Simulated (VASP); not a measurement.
# VN2 (I4/mcm) in VASP: a series of runs

The runs below take VN2 through single point, relaxation of cell and atoms, with PBE+D3(BJ).

Everything below comes from runs of VASP 6.6.1. Logs are shortened: lines on timing, memory, paths and dates and some standing lists are left out, and cuts for length are marked.

## 1. The cell of the first run

It takes space group I4/mcm (No. 140, tetragonal). Conventional cell: a = 4.275 Å, b = 4.275 Å, c = 4.919 Å, α = 90.00°, β = 90.00°, γ = 90.00°. V (site symmetry 422) has 8 N at 2.11 Å and 2 V at 2.46 Å within 2.8 Å. Within 1.8 Å of N (site symmetry m2m) lie 1 N at 1.38 Å.

## 2. Single point, PBE+D3(BJ)

INCAR reads:

```
  ALGO = Normal
  EDIFF = 1E-6
  ENCUT = 520
  GGA = PE
  ISIF = 2
  ISMEAR = 0
  IVDW = 12
  LASPH = True
  LCHARG = False
  LREAL = False
  LWAVE = False
  NBANDS = 32
  NELM = 100
  PREC = Accurate
  SIGMA = 0.1
```

KPOINTS reads:

```
k-points
0
Gamma
  12 12 12
```

POSCAR reads:

```
VN2
1.0
   -2.1375740296      2.1375740296      2.4594370705
    2.1375740296     -2.1375740296      2.4594370705
    2.1375740296      2.1375740296     -2.4594370705
V N
2 4
Direct
    0.2500000000      0.2500000000      0.0000000000
    0.7500000000      0.7500000000      0.0000000000
    0.1142033366      0.6142033366      0.7284066732
    0.6142033366      0.8857966634      0.5000000000
    0.8857966634      0.3857966634      0.2715933268
    0.3857966634      0.1142033366      0.5000000000
```

Potentials or basis: VASP PAW PBE potentials, release 64 (V_sv, N).

Run with:

```
$ cat potpaw_PBE.64/V_sv/POTCAR potpaw_PBE.64/N/POTCAR > POTCAR
$ mpirun -np 1 vasp_std > vasp.out
```

OUTCAR:

```text
EDIFF = 1E-6
   ENCUT = 520
   GGA = PE
   ISIF = 2
   ISMEAR = 0
   IVDW = 12
   LASPH = True
   LREAL = False
   NELM = 100
   PREC = Accurate
 IVDW          = 12

 ion  position               nearest neighbor table
   1  0.250  0.250  0.000-   5 2.11   4 2.11   3 2.11   5 2.11   6 2.11   6 2.11   3 2.11   4 2.11
                             2 2.46   2 2.46
   2  0.750  0.750  0.000-   6 2.11   5 2.11   3 2.11   4 2.11   5 2.11   4 2.11   6 2.11   3 2.11
                             1 2.46   1 2.46
   3  0.114  0.614  0.728-   5 1.38   1 2.11   1 2.11   2 2.11   2 2.11
   4  0.614  0.886  0.500-   6 1.38   2 2.11   1 2.11   2 2.11   1 2.11
   5  0.886  0.386  0.272-   3 1.38   2 2.11   1 2.11   2 2.11   1 2.11
   6  0.386  0.114  0.500-   4 1.38   1 2.11   2 2.11   1 2.11   2 2.11

  LATTYP: Found a body centered tetragonal cell.
 ALAT       =     4.2751480592
 C/A-ratio  =     1.1505739855

  Lattice vectors:

 A1 = (  -2.1375740296,   2.1375740296,   2.4594370705)
 A2 = (   2.1375740296,  -2.1375740296,   2.4594370705)
 A3 = (   2.1375740296,   2.1375740296,  -2.4594370705)

Analysis of symmetry for initial positions (statically):
=====================================================================
 Subroutine PRICEL returns:
 Original cell was already a primitive cell.

 Routine SETGRP: Setting up the symmetry group for a
 body centered tetragonal supercell.

 Subroutine GETGRP returns: Found 16 space group operations
 (whereof  8 operations were pure point group operations)
 out of a pool of 16 trial point group operations.

The static configuration has the point symmetry C_4h.
 The point group associated with its full space group is D_4h.

Analysis of symmetry for dynamics (positions and initial velocities):
=====================================================================
 Subroutine PRICEL returns:
 Original cell was already a primitive cell.

 Routine SETGRP: Setting up the symmetry group for a
 body centered tetragonal supercell.

 Subroutine GETGRP returns: Found 16 space group operations
 (whereof  8 operations were pure point group operations)
 out of a pool of 16 trial point group operations.

The dynamic configuration has the point symmetry C_4h.
 The point group associated with its full space group is D_4h.

 Subroutine INISYM returns: Found 16 space group operations
 (whereof  8 operations are pure point group operations),
 and found     1 'primitive' translations

----------------------------------------------------------------------------------------

                                     Primitive cell

  volume of cell :      44.9509

  direct lattice vectors                    reciprocal lattice vectors
    -2.137574030  2.137574030  2.459437070     0.000000000  0.233910027  0.203298554
     2.137574030 -2.137574030  2.459437070     0.233910027  0.000000000  0.203298554
     2.137574030  2.137574030 -2.459437070     0.233910027  0.233910027  0.000000000

  length of vectors
     3.897085599  3.897085599  3.897085599     0.309909992  0.309909992  0.330798733

  position of ions in fractional coordinates (direct lattice)
     0.250000000  0.250000000  0.000000000
     0.750000000  0.750000000  0.000000000
     0.114203337  0.614203337  0.728406673
     0.614203337  0.885796663  0.500000000
     0.885796663  0.385796663  0.271593327
     0.385796663  0.114203337  0.500000000

  ion indices of the primitive-cell ions
   primitive index   ion index
                 1           1
                 2           2
                 3           3
                 4           4
                 5           5
                 6           6

----------------------------------------------------------------------------------------

 KPOINTS: k-points

Automatic generation of k-mesh.
 Grid dimensions read from file:
 generate k-points for:   12   12   12

 Generating k-lattice:

  Cartesian coordinates                     Fractional coordinates (reciprocal lattice)
     0.000000000  0.019492502  0.016941546     0.083333333  0.000000000  0.000000000
     0.019492502  0.000000000  0.016941546     0.000000000  0.083333333  0.000000000
     0.019492502  0.019492502  0.000000000     0.000000000  0.000000000  0.083333333

  Length of vectors
     0.025825833  0.025825833  0.027566561

  Shift w.r.t. Gamma in fractional coordinates (k-lattice)
     0.000000000  0.000000000  0.000000000

 Subroutine IBZKPT returns following result:
 ===========================================

 Found    163 irreducible k-points:

 Following reciprocal coordinates:
            Coordinates               Weight
  0.000000  0.000000  0.000000      1.000000
  0.083333 -0.000000  0.000000      8.000000
  0.166667  0.000000  0.000000      8.000000
  0.250000 -0.000000  0.000000      8.000000
  0.333333  0.000000  0.000000      8.000000
  0.416667  0.000000  0.000000      8.000000
[... 16 lines left out ...]
  0.500000  0.166667  0.000000     16.000000
 -0.416667  0.166667  0.000000     16.000000
 [... further k-points ...]
   k-points           NKPTS =    163   k-points in BZ     NKDIM =    163   number of bands    NBANDS=     32
   number of dos      NEDOS =    301   number of ions     NIONS =      6
   total plane-waves  NPLWV =  27000
   dimension x,y,z NGX =    30 NGY =   30 NGZ =   30
   dimension x,y,z NGXF=    60 NGYF=   60 NGZF=   60
   ions per type =               2   4
   NGX,Y,Z   is equivalent  to a cutoff of  12.80, 12.80, 12.80 a.u.
   NGXF,Y,Z  is equivalent  to a cutoff of  25.60, 25.60, 25.60 a.u.
 SYSTEM =  unknown system
   PREC   = accura    normal or accurate (medium, high low for compatibility)
   ISTART =      0    job   : 0-new  1-cont  2-samecut
   ICHARG =      2    charge: 1-file 2-atom 10-const
   ISPIN  =      1    spin polarized calculation?
   LNONCOLLINEAR =      F non collinear calculations
   LSORBIT =      F    spin-orbit coupling
   LASPH  =      T    aspherical Exc in radial PAW
   ENCUT  =  520.0 eV  38.22 Ry    6.18 a.u.   7.25  7.25  7.25*2*pi/ulx,y,z
   NELM   =    100;   NELMIN=  2; NELMDL= -5     # of ELM steps
   EDIFF  = 0.1E-05   stopping-criterion for ELM
   LREAL  =      F    real-space projection
   EDIFFG = 0.1E-04   stopping-criterion for IOM
   NSW    =      0    number of steps for IOM
   IBRION =     -1    ionic relax: 0-MD 1-quasi-New 2-CG
   NFREE  =      0    steps in history (QN), initial steepest desc. (CG)
   ISIF   =      2    stress and relaxation
   ISYM   =      2    0-nonsym 1-usesym 2-fastsym
   POTIM  = 0.5000    time-step for ionic-motion
   TEBEG  =    0.0;   TEEND  =   0.0 temperature during run
   PSTRESS=    0.0 pullay stress
   NELECT =      46.0000    total number of electrons
   NUPDOWN=      -1.0000    fix difference up-down
   EMIN   =  10.00;   EMAX   =-10.00  energy-range for DOS
   EFERMI =   0.00;   METHOD = LEGACY
   ISMEAR =     0;   SIGMA  =   0.10  broadening in eV -4-tet -1-fermi 0-gaus
   EFERMI_NEDOS =   21; number of points for ismear=-14 and -15
   IALGO  =     38    algorithm
   IMIX   =      4    mixing-type and parameters
     AMIX     =   0.40;   BMIX     =  1.00
     AMIX_MAG =   1.60;   BMIX_MAG =  1.00
  volume/ion in A,a.u.               =       7.49        50.56
  Fermi-wavevector in a.u.,A,eV,Ry     =   1.649737  3.117551 37.030062  2.721633
  Thomas-Fermi vector in A             =   2.738806
   LORBIT       =      0    0 simple, 1 ext, 2 COOP (PROOUT), +10 PAW based schemes
   GGA     = PE    functional components
   LHFCALC =     F    Hartree Fock is set to
   AEXX    =    0.0000 exact exchange contribution
   IVDW    =    12    specifies the selected vdW correction
   LEPSILON=     F    determine dielectric tensor
   LRPA    =     F    only Hartree local field effects (RPA)
 non-spin polarized calculation
 Gauss-broadening in eV      SIGMA  =   0.10
  energy-cutoff  :      520.00
  volume of cell :       44.95
 maximum number of plane-waves:      1226
 NGX is ok and might be reduce to    30
   NGX = 15   NGY = 15   NGZ = 15

 number of electron      46.0000001 magnetization

 Free energy of the ion-electron system (eV)
  ---------------------------------------------------
  ext. energy  EPLUGINS =         0.00000000
  ---------------------------------------------------
  free energy    TOTEN  =       -53.31969206 eV

  energy without entropy =      -53.30772228  energy(sigma->0) =      -53.31370717

 E-fermi :  11.8652     XC(G=0): -13.8104

 val. band max:       11.8645776608   @ k =   0.3333   0.2500   0.0000
 cond. band min:      11.8683926394   @ k =   0.5000   0.5000   0.0000
 fundamental gap:      0.0038149786
 Fermi energy:        11.8651903569

 k-point     1 :       0.0000    0.0000    0.0000
  band No.  band energies     occupation
      1     -53.7661      2.00000
      2     -53.5818      2.00000
      3     -27.8983      2.00000
      4     -27.6173      2.00000
      5     -27.6173      2.00000
      6     -27.6135      2.00000
[... 24 lines left out ...]
     31      14.1499      0.00000
     32      16.4644      0.00000

 k-point     2 :       0.0833   -0.0000    0.0000
  band No.  band energies     occupation
      1     -53.7629      2.00000
      2     -53.5849      2.00000
      3     -27.8835      2.00000
      4     -27.6181      2.00000
      5     -27.6178      2.00000
      6     -27.6148      2.00000
[... 24 lines left out ...]
     31      14.3048      0.00000
     32      16.3517      0.00000
[... 733 lines left out ...]
     31      14.8037      0.00000
     32      15.6859      0.00000

 k-point    24 :      -0.4167    0.1667    0.0000
  band No.  band energies     occupation
      1     -53.7310      2.00000
      2     -53.6154      2.00000
      3     -27.7872      2.00000
      4     -27.7177      2.00000
      5     -27.6342      2.00000
      6     -27.6106      2.00000
[... 24 lines left out ...]
     31      14.9488      0.00000
     32      15.6612      0.00000

 [... further k-points ...]

------------------------ aborting loop because EDIFF is reached ----------------------------------------

 Edisp (eV)   -2.23204

 E8    (eV) :    -0.8527

  FORCE on cell =-STRESS in cart. coord.  units (eV):
  Direction    XX          YY          ZZ          XY          YZ          ZX
  --------------------------------------------------------------------------------------
  -------------------------------------------------------------------------------------
  Total       0.23284     0.23284     0.17094     0.00000    -0.00000     0.00000
  in kB       8.29911     8.29911     6.09268     0.00000    -0.00000     0.00000
  external pressure =        7.56 kB  Pullay stress =        0.00 kB

 VOLUME and BASIS-vectors are now :
 -----------------------------------------------------------------------------
  energy-cutoff  :      520.00
  volume of cell :       44.95
      direct lattice vectors                 reciprocal lattice vectors
    -2.137574030  2.137574030  2.459437070     0.000000000  0.233910027  0.203298554
     2.137574030 -2.137574030  2.459437070     0.233910027  0.000000000  0.203298554
     2.137574030  2.137574030 -2.459437070     0.233910027  0.233910027  0.000000000

 POSITION                                       TOTAL-FORCE (eV/Angst)
 -----------------------------------------------------------------------------------
      0.00000      0.00000      1.22972        -0.000000      0.000000     -0.000000
      0.00000      0.00000      3.68916        -0.000000      0.000000     -0.000000
      2.62581      0.48824     -0.00000         0.030917      0.030917     -0.000000
      1.64934      0.48824      2.45944        -0.030917      0.030917     -0.000000
     -0.48824      1.64934      2.45944        -0.030917     -0.030917      0.000000
      0.48824      1.64934      0.00000         0.030917     -0.030917      0.000000
 -----------------------------------------------------------------------------------
    total drift:                                0.000000     -0.000000      0.000000

  FREE ENERGIE OF THE ION-ELECTRON SYSTEM (eV)
  ---------------------------------------------------
  free  energy   TOTEN  =       -55.5517358836 eV

  energy  without entropy=      -55.5397661025  energy(sigma->0) =      -55.54575099
```

Run time: 3 min. Hardware: 1 thread of AMD EPYC 7R13 (Zen 3), shared host; peak memory 0.29 GiB.

What came out:

| Quantity | Value |
| --- | --- |
| Free energy | -55.5517 eV |
| Pressure | 0.8 GPa |
| Largest force | 0.044 eV/Å |
| Band gap on the k mesh | zero (bands 23 and 24 overlap by 0.41 eV) |
| Dispersion energy per atom | -0.372 eV |

Forces in eV/Å, atoms in the order of the input:
```
V    0.000  0.000  0.000
V    0.000  0.000  0.000
N    0.031  0.031  0.000
N   -0.031  0.031  0.000
N   -0.031 -0.031  0.000
N    0.031 -0.031  0.000
```

Stress tensor (GPa, compression positive):
```
0.83 0.00 0.00
0.00 0.83 0.00
0.00 0.00 0.61
```

Levels at points of the mesh, in eV from the Fermi level:
```csv
k point,band 21,band 22,band 23,band 24,band 25,band 26
"(0.00, 0.00, 0.00)",-2.77,-2.65,-2.65,0.77,0.98,0.98
"(0.50, 0.00, 0.00)",-3.24,-3.24,0.15,0.15,0.76,0.76
"(0.50, 0.50, 0.00)",-2.87,-2.70,-1.39,0.00,0.86,1.13
"(0.50, 0.50, 0.50)",-2.13,-0.29,-0.23,-0.12,-0.04,0.01
```

Caveat: the run has no spin polarisation. With open d or f shells a metallic result of PBE can be an artefact of self-interaction; +U or a hybrid may open a gap.

## 3. Relaxation of cell and atoms, PBE+D3(BJ)

This run uses another cell than the first one, of 7.68 Å³/atom.

INCAR reads:

```
PREC = Accurate
ENCUT = 600
EDIFF = 1E-6
ISMEAR = 0
SIGMA = 0.1
LREAL = False
LASPH = True
NELM = 80
ALGO = Normal
ISIF = 3
LWAVE = False
LCHARG = False
GGA = PE
IVDW = 12
IBRION = 2
NSW = 70
EDIFFG = -0.005
```

KPOINTS reads:

```
regular mesh
0
Gamma
  12 12 12
```

POSCAR reads:

```
VN2
1.0
   -2.1533489894      2.1533489894      2.4842410751
    2.1533489894     -2.1533489894      2.4842410751
    2.1533489894      2.1533489894     -2.4842410751
V N
2 4
Direct
    0.2500000000      0.2500000000      0.0000000000
    0.7500000000      0.7500000000      0.0000000000
    0.1135731475      0.6135731475      0.7271462950
    0.6135731475      0.8864268525      0.5000000000
    0.8864268525      0.3864268525      0.2728537050
    0.3864268525      0.1135731475      0.5000000000
```

Potentials or basis: VASP PAW PBE potentials, release 64 (V_sv, N).

Run with:

```
$ cat potpaw_PBE.64/V_sv/POTCAR potpaw_PBE.64/N/POTCAR > POTCAR
$ mpirun -np 1 vasp_std > vasp.out
```

It took 11 min on 1 thread of AMD EPYC 7R13 (Zen 3), shared host; peak memory 0.31 GiB.

Results (log left out):

| Item | Value |
| --- | --- |
| Free energy | -55.5638 eV |
| Relaxed volume | 7.50 Å³/atom |
| Relaxed cell | a = 3.899 Å, b = 3.899 Å, c = 3.899 Å, α = 113.47°, β = 113.47°, γ = 101.73° |
| Space group after relaxing (to 0.1 Å) | I4/mcm (No. 140) |
| Energy gained by relaxing | 4.2 meV/atom |
| Ionic steps | 7 |
| Pressure after relaxing | 0.0 GPa |
| Band gap on the k mesh | zero (bands 23 and 24 overlap by 0.40 eV) |
| Dispersion energy per atom | -0.372 eV |

The path:
```
step  energy change (eV)  largest force (eV/Å)  pressure (GPa)  volume (Å³)
   1              0.0000                0.0559           -7.24        46.08
   2              0.0140                0.3182           10.26        43.80
   3             -0.0238                0.1743            0.09        45.05
   4             -0.0235                0.2025           -0.14        44.97
   5             -0.0252                0.0093           -0.03        45.01
   6             -0.0252                0.0057           -0.01        45.01
   7             -0.0252                0.0013           -0.04        45.01
```

Final structure:
```yaml
crystal:
  lattice:
    - [-2.13846, 2.13846, 2.46060]
    - [2.13846, -2.13846, 2.46060]
    - [2.13846, 2.13846, -2.46060]
  atoms:
    - { symbol: V, position: [0.25000, 0.25000, 0.00000] }
    - { symbol: V, position: [0.75000, 0.75000, 0.00000] }
    - { symbol: N, position: [0.11432, 0.61432, 0.72864] }
    - { symbol: N, position: [0.61432, 0.88568, 0.50000] }
    - { symbol: N, position: [0.88568, 0.38568, 0.27136] }
    - { symbol: N, position: [0.38568, 0.11432, 0.50000] }
```

Levels at points of the mesh, in eV from the Fermi level:
| k point | band 20 | band 21 | band 22 | band 23 | band 24 | band 25 | band 26 | band 27 |
| --- | --- | --- | --- | --- | --- | --- | --- | --- |
| (0.00, 0.00, 0.00) | -3.03 | -2.77 | -2.66 | -2.66 | 0.77 | 0.98 | 0.98 | 1.39 |
| (0.50, 0.00, 0.00) | -3.47 | -3.24 | -3.24 | 0.15 | 0.15 | 0.76 | 0.76 | 1.09 |
| (0.50, 0.50, 0.00) | -4.68 | -2.87 | -2.70 | -1.40 | 0.00 | 0.86 | 1.13 | 1.92 |
| (0.50, 0.50, 0.50) | -2.13 | -2.13 | -0.30 | -0.23 | -0.11 | -0.04 | 0.01 | 1.95 |

Caveat: the run has no spin polarisation.
